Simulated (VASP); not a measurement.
# TiCo (Pm-3m) in VASP: single point with PBE

Aim: the single point of TiCo with PBE.

Program: VASP 6.6.1. These are calculated values, not measurements. Logs are shortened: lines on timing, memory, paths and dates and some standing lists are left out, and cuts for length are marked.

## (1) The cell of the first run

Symmetry: Pm-3m, No. 221, cubic system. The conventional cell has a = 2.940 Å, b = 2.940 Å, c = 2.940 Å, α = 90.00°, β = 90.00°, γ = 90.00°. Within 3.4 Å of Co (site symmetry m-3m) lie 8 Ti at 2.55 Å and 6 Co at 2.94 Å. Within 3.4 Å of Ti (site symmetry m-3m) lie 8 Co at 2.55 Å and 6 Ti at 2.94 Å.

## (2) Single point, PBE

Contents of POSCAR:

```
TiCo
1.0
    2.9400000000      0.0000000000      0.0000000000
    0.0000000000      2.9400000000      0.0000000000
    0.0000000000      0.0000000000      2.9400000000
Co Ti
1 1
Direct
    0.0000000000      0.0000000000      0.0000000000
    0.5000000000      0.5000000000      0.5000000000
```

Contents of INCAR.step1:

```
PREC = Accurate
ENCUT = 520
EDIFF = 1E-6
ISMEAR = 0
SIGMA = 0.1
LREAL = False
LASPH = True
NELM = 120
ALGO = Normal
ISIF = 2
LWAVE = False
LCHARG = True
LMAXMIX = 4
GGA = PE
NBANDS = 18
GGA_COMPAT = False
NEDOS = 2001
LORBIT = 11
```

Contents of KPOINTS.step1:

```
regular mesh
0
Gamma
  14 14 14
```

Contents of INCAR.step2:

```
PREC = Accurate
ENCUT = 520
EDIFF = 1E-6
ISMEAR = -5
SIGMA = 0.1
LREAL = False
LASPH = True
NELM = 120
ALGO = Normal
ISIF = 2
LWAVE = False
LCHARG = False
LMAXMIX = 4
GGA = PE
LORBIT = 11
NBANDS = 18
NEDOS = 2001
ICHARG = 11
GGA_COMPAT = False
```

Contents of KPOINTS.step2:

```
regular mesh
0
Gamma
  21 21 21
```

Potentials or basis: VASP PAW PBE potentials, release 64 (Co, Ti_sv).

Launch:

```console
cat potpaw_PBE.64/Co/POTCAR potpaw_PBE.64/Ti_sv/POTCAR > POTCAR
cp INCAR.step1 INCAR
cp KPOINTS.step1 KPOINTS
mpirun -np 1 vasp_std > vasp.out
cp INCAR.step2 INCAR
cp KPOINTS.step2 KPOINTS
mpirun -np 1 vasp_std > vasp.out
```

OUTCAR:

```text
PREC = Accurate
   ENCUT = 520
   EDIFF = 1E-6
   ISMEAR = -5
   LREAL = False
   LASPH = True
   NELM = 120
   ISIF = 2
   GGA = PE
   LORBIT = 11
   ICHARG = 11

 ion  position               nearest neighbor table
   1  0.000  0.000  0.000-   2 2.55   2 2.55   2 2.55   2 2.55   2 2.55   2 2.55   2 2.55   2 2.55

   2  0.500  0.500  0.500-   1 2.55   1 2.55   1 2.55   1 2.55   1 2.55   1 2.55   1 2.55   1 2.55

  LATTYP: Found a simple cubic cell.
 ALAT       =     2.9400000000

  Lattice vectors:

 A1 = (   2.9400000000,   0.0000000000,   0.0000000000)
 A2 = (   0.0000000000,   2.9400000000,   0.0000000000)
 A3 = (   0.0000000000,   0.0000000000,   2.9400000000)

Analysis of symmetry for initial positions (statically):
=====================================================================
 Subroutine PRICEL returns:
 Original cell was already a primitive cell.

 Routine SETGRP: Setting up the symmetry group for a
 simple cubic supercell.

 Subroutine GETGRP returns: Found 48 space group operations
 (whereof 48 operations were pure point group operations)
 out of a pool of 48 trial point group operations.

The static configuration has the point symmetry O_h .

Analysis of symmetry for dynamics (positions and initial velocities):
=====================================================================
 Subroutine PRICEL returns:
 Original cell was already a primitive cell.

 Routine SETGRP: Setting up the symmetry group for a
 simple cubic supercell.

 Subroutine GETGRP returns: Found 48 space group operations
 (whereof 48 operations were pure point group operations)
 out of a pool of 48 trial point group operations.

The dynamic configuration has the point symmetry O_h .

 Subroutine INISYM returns: Found 48 space group operations
 (whereof 48 operations are pure point group operations),
 and found     1 'primitive' translations

----------------------------------------------------------------------------------------

                                     Primitive cell

  volume of cell :      25.4122

  direct lattice vectors                    reciprocal lattice vectors
     2.940000000  0.000000000  0.000000000     0.340136054  0.000000000  0.000000000
     0.000000000  2.940000000  0.000000000     0.000000000  0.340136054  0.000000000
     0.000000000  0.000000000  2.940000000     0.000000000  0.000000000  0.340136054

  length of vectors
     2.940000000  2.940000000  2.940000000     0.340136054  0.340136054  0.340136054

  position of ions in fractional coordinates (direct lattice)
     0.000000000  0.000000000  0.000000000
     0.500000000  0.500000000  0.500000000

  ion indices of the primitive-cell ions
   primitive index   ion index
                 1           1
                 2           2

----------------------------------------------------------------------------------------

 KPOINTS: regular mesh

Automatic generation of k-mesh.
 Grid dimensions read from file:
 generate k-points for:   21   21   21

 Generating k-lattice:

  Cartesian coordinates                     Fractional coordinates (reciprocal lattice)
     0.016196955  0.000000000  0.000000000     0.047619048  0.000000000  0.000000000
     0.000000000  0.016196955  0.000000000     0.000000000  0.047619048  0.000000000
     0.000000000  0.000000000  0.016196955     0.000000000  0.000000000  0.047619048

  Length of vectors
     0.016196955  0.016196955  0.016196955

  Shift w.r.t. Gamma in fractional coordinates (k-lattice)
     0.000000000  0.000000000  0.000000000

 TETIRR: Found   4601 inequivalent tetrahedra from    55566

 Subroutine IBZKPT returns following result:
 ===========================================

 Found    286 irreducible k-points:

 Following reciprocal coordinates:
            Coordinates               Weight
  0.000000  0.000000  0.000000      1.000000
  0.047619  0.000000  0.000000      6.000000
  0.095238  0.000000  0.000000      6.000000
  0.142857  0.000000  0.000000      6.000000
  0.190476  0.000000  0.000000      6.000000
  0.238095  0.000000  0.000000      6.000000
[... 16 lines left out ...]
  0.142857  0.095238  0.000000     24.000000
  0.190476  0.095238  0.000000     24.000000
 [... further k-points ...]
   k-points           NKPTS =    286   k-points in BZ     NKDIM =    286   number of bands    NBANDS=     18
   number of dos      NEDOS =   2001   number of ions     NIONS =      2
   total plane-waves  NPLWV =  13824
   dimension x,y,z NGX =    24 NGY =   24 NGZ =   24
   dimension x,y,z NGXF=    48 NGYF=   48 NGZF=   48
   ions per type =               1   1
   NGX,Y,Z   is equivalent  to a cutoff of  13.57, 13.57, 13.57 a.u.
   NGXF,Y,Z  is equivalent  to a cutoff of  27.14, 27.14, 27.14 a.u.
 SYSTEM =  unknown system
   PREC   = accura    normal or accurate (medium, high low for compatibility)
   ISTART =      0    job   : 0-new  1-cont  2-samecut
   ICHARG =     11    charge: 1-file 2-atom 10-const
   ISPIN  =      1    spin polarized calculation?
   LNONCOLLINEAR =      F non collinear calculations
   LSORBIT =      F    spin-orbit coupling
   LASPH  =      T    aspherical Exc in radial PAW
   ENCUT  =  520.0 eV  38.22 Ry    6.18 a.u.   5.47  5.47  5.47*2*pi/ulx,y,z
   NELM   =    120;   NELMIN=  2; NELMDL=  0     # of ELM steps
   EDIFF  = 0.1E-05   stopping-criterion for ELM
   LREAL  =      F    real-space projection
   EDIFFG = 0.1E-04   stopping-criterion for IOM
   NSW    =      0    number of steps for IOM
   IBRION =     -1    ionic relax: 0-MD 1-quasi-New 2-CG
   NFREE  =      0    steps in history (QN), initial steepest desc. (CG)
   ISIF   =      2    stress and relaxation
   ISYM   =      2    0-nonsym 1-usesym 2-fastsym
   POTIM  = 0.5000    time-step for ionic-motion
   TEBEG  =    0.0;   TEEND  =   0.0 temperature during run
   PSTRESS=    0.0 pullay stress
   NELECT =      21.0000    total number of electrons
   NUPDOWN=      -1.0000    fix difference up-down
   EMIN   =  10.00;   EMAX   =-10.00  energy-range for DOS
   EFERMI =   0.00;   METHOD = LEGACY
   ISMEAR =    -5;   SIGMA  =   0.10  broadening in eV -4-tet -1-fermi 0-gaus
   EFERMI_NEDOS =   21; number of points for ismear=-14 and -15
   IALGO  =     38    algorithm
   IMIX   =      4    mixing-type and parameters
     AMIX     =   0.40;   BMIX     =  1.00
     AMIX_MAG =   1.60;   BMIX_MAG =  1.00
  volume/ion in A,a.u.               =      12.71        85.74
  Fermi-wavevector in a.u.,A,eV,Ry     =   1.536269  2.903127 32.111415  2.360122
  Thomas-Fermi vector in A             =   2.642941
   LORBIT       =     11    0 simple, 1 ext, 2 COOP (PROOUT), +10 PAW based schemes
   GGA     = PE    functional components
   LHFCALC =     F    Hartree Fock is set to
   AEXX    =    0.0000 exact exchange contribution
   IVDW    =     0    specifies the selected vdW correction
   LEPSILON=     F    determine dielectric tensor
   LRPA    =     F    only Hartree local field effects (RPA)
 non-spin polarized calculation
 Fermi weights with tetrahedron method with Bloechl corrections
  energy-cutoff  :      520.00
  volume of cell :       25.41
 maximum number of plane-waves:       715
 NGX is ok and might be reduce to    24

 number of electron      21.0000005 magnetization

 Free energy of the ion-electron system (eV)
  ---------------------------------------------------
  ext. energy  EPLUGINS =         0.00000000
  ---------------------------------------------------
  free energy    TOTEN  =       -15.62422567 eV

  energy without entropy =      -15.62422567  energy(sigma->0) =      -15.62422567

 E-fermi :  10.5387     XC(G=0): -12.8231

 val. band max:       10.5378864145   @ k =   0.4286   0.2857   0.1905
 cond. band min:      10.4928806820   @ k =   0.4762   0.4762   0.1429
 fundamental gap:     -0.0450057325
 Fermi energy:        10.5387253492

 k-point     1 :       0.0000    0.0000    0.0000
  band No.  band energies     occupation
      1     -46.6036      2.00000
      2     -22.6800      2.00000
      3     -22.6800      2.00000
      4     -22.6800      2.00000
      5       2.6725      2.00000
      6       6.5355      2.00000
[... 10 lines left out ...]
     17      19.8499      0.00000
     18      19.8499      0.00000

 k-point     2 :       0.0476    0.0000    0.0000
  band No.  band energies     occupation
      1     -46.6027      2.00000
      2     -22.6881      2.00000
      3     -22.6795      2.00000
      4     -22.6795      2.00000
      5       2.7196      2.00000
      6       6.5568      2.00000
[... 10 lines left out ...]
     17      19.9642      0.00000
     18      19.9642      0.00000

 k-point     3 :       0.0952    0.0000    0.0000
  band No.  band energies     occupation
      1     -46.6002      2.00000
      2     -22.7113      2.00000
      3     -22.6779      2.00000
      4     -22.6779      2.00000
      5       2.8599      2.00000
      6       6.6204      2.00000
[... 10 lines left out ...]
     17      20.2915      0.00000
     18      20.2915      0.00000

 k-point     4 :       0.1429    0.0000    0.0000
  band No.  band energies     occupation
      1     -46.5963      2.00000
      2     -22.7476      2.00000
      3     -22.6753      2.00000
      4     -22.6753      2.00000
      5       3.0897      2.00000
      6       6.7247      2.00000
[... 10 lines left out ...]
     17      20.7949      0.00000
     18      20.7949      0.00000

 k-point     5 :       0.1905    0.0000    0.0000
  band No.  band energies     occupation
      1     -46.5913      2.00000
      2     -22.7935      2.00000
      3     -22.6720      2.00000
      4     -22.6720      2.00000
      5       3.4032      2.00000
      6       6.8505      2.00000
[... 10 lines left out ...]
     17      21.4340      0.00000
     18      21.4340      0.00000

 k-point     6 :       0.2381    0.0000    0.0000
  band No.  band energies     occupation
      1     -46.5856      2.00000
      2     -22.8449      2.00000
      3     -22.6683      2.00000
      4     -22.6683      2.00000
      5       3.7918      2.00000
      6       6.9792      2.00000
[... 10 lines left out ...]
     17      22.1752      0.00000
     18      22.1752      0.00000

 k-point     7 :       0.2857    0.0000    0.0000
  band No.  band energies     occupation
      1     -46.5799      2.00000
      2     -22.8971      2.00000
      3     -22.6645      2.00000
      4     -22.6645      2.00000
      5       4.2440      2.00000
      6       7.0889      2.00000
[... 10 lines left out ...]
     17      22.9932      0.00000
     18      22.9932      0.00000

 k-point     8 :       0.3333    0.0000    0.0000
  band No.  band energies     occupation
      1     -46.5745      2.00000
      2     -22.9455      2.00000
      3     -22.6609      2.00000
      4     -22.6609      2.00000
      5       4.7445      2.00000
      6       7.1505      2.00000
[... 10 lines left out ...]
     17      23.8694      0.00000
     18      23.8694      0.00000
[... 229 lines left out ...]
     17      24.1288      0.00000
     18      24.8279      0.00000

 k-point    20 :       0.4286    0.0476    0.0000
  band No.  band energies     occupation
      1     -46.5659      2.00000
      2     -23.0137      2.00000
      3     -22.6631      2.00000
      4     -22.6551      2.00000
      5       5.8170      2.00000
      6       7.0114      2.00000
[... 10 lines left out ...]
     17      24.6449      0.00000
     18      25.7784      0.00000

 k-point    21 :       0.4762    0.0476    0.0000
  band No.  band energies     occupation
      1     -46.5641      2.00000
      2     -23.0288      2.00000
      3     -22.6620      2.00000
      4     -22.6540      2.00000
      5       6.2714      2.00000
      6       6.7643      2.00000
[... 10 lines left out ...]
     17      24.8276      0.00000
     18      26.4907      0.00000

 k-point    22 :       0.0952    0.0952    0.0000
  band No.  band energies     occupation
      1     -46.5969      2.00000
      2     -22.7115      2.00000
      3     -22.7062      2.00000
      4     -22.6756      2.00000
      5       3.0435      2.00000
      6       6.6992      2.00000
[... 10 lines left out ...]
     17      19.6463      0.00000
     18      20.6862      0.00000

 k-point    23 :       0.1429    0.0952    0.0000
  band No.  band energies     occupation
      1     -46.5930      2.00000
      2     -22.7452      2.00000
      3     -22.7056      2.00000
      4     -22.6729      2.00000
      5       3.2683      2.00000
      6       6.7922      2.00000
[... 10 lines left out ...]
     17      19.9539      0.00000
     18      21.1449      0.00000

 k-point    24 :       0.1905    0.0952    0.0000
  band No.  band energies     occupation
      1     -46.5880      2.00000
      2     -22.7906      2.00000
      3     -22.7021      2.00000
      4     -22.6695      2.00000
      5       3.5744      2.00000
      6       6.9122      2.00000
[... 10 lines left out ...]
     17      20.5046      0.00000
     18      21.7375      0.00000

 [... further k-points ...]

------------------------ aborting loop because EDIFF is reached ----------------------------------------

  FORCE on cell =-STRESS in cart. coord.  units (eV):
  Direction    XX          YY          ZZ          XY          YZ          ZX
  --------------------------------------------------------------------------------------
  -------------------------------------------------------------------------------------
  Total        1.1807392      1.1807392      1.1807392     -0.0000000      0.0000000      0.0000000
  in kB       74.4427800     74.4427800     74.4427800     -0.0000000      0.0000000      0.0000000
  external PRESSURE =      74.4427800 kB  Pullay stress =       0.0000000 kB

 VOLUME and BASIS-vectors are now :
 -----------------------------------------------------------------------------
  energy-cutoff  :      520.00
  volume of cell :       25.41
      direct lattice vectors                 reciprocal lattice vectors
     2.940000000  0.000000000  0.000000000     0.340136054  0.000000000  0.000000000
     0.000000000  2.940000000  0.000000000     0.000000000  0.340136054  0.000000000
     0.000000000  0.000000000  2.940000000     0.000000000  0.000000000  0.340136054

 POSITION                                       TOTAL-FORCE (eV/Angst)
 -----------------------------------------------------------------------------------
      0.00000      0.00000      0.00000         0.000000      0.000000      0.000000
      1.47000      1.47000      1.47000         0.000000      0.000000      0.000000
 -----------------------------------------------------------------------------------
    total drift:                                0.000000      0.000000     -0.000000

  FREE ENERGIE OF THE ION-ELECTRON SYSTEM (eV)
  ---------------------------------------------------
  free  energy   TOTEN  =       -15.6242256723 eV

  energy  without entropy=      -15.6242256723  energy(sigma->0) =      -15.62422567

 total charge

# of ion       s       p       d       tot
------------------------------------------
    1        0.540   0.470   7.383   8.394
    2        2.258   6.193   1.892  10.343
--------------------------------------------------
tot          2.798   6.664   9.275  18.736
```

Run time: 2.1 min. Hardware: 1 thread of Intel Xeon 8481C, shared host; peak memory 0.25 GiB.

Results:

| Item | Value |
| --- | --- |
| Valence electrons inside the program's atomic spheres | Co 8.39; Ti 10.34 |

Levels at points of the mesh, in eV from the Fermi level:
| k point | band 7 | band 8 | band 9 | band 10 | band 11 | band 12 | band 13 | band 14 |
| --- | --- | --- | --- | --- | --- | --- | --- | --- |
| (0.00, 0.00, 0.00) | -4.00 | -1.55 | -1.55 | -1.55 | 0.80 | 0.80 | 2.85 | 2.85 |

Caveat: the run has no spin polarisation. Spin polarisation is off, so any magnetic state and its effect on volume and gap are missing.
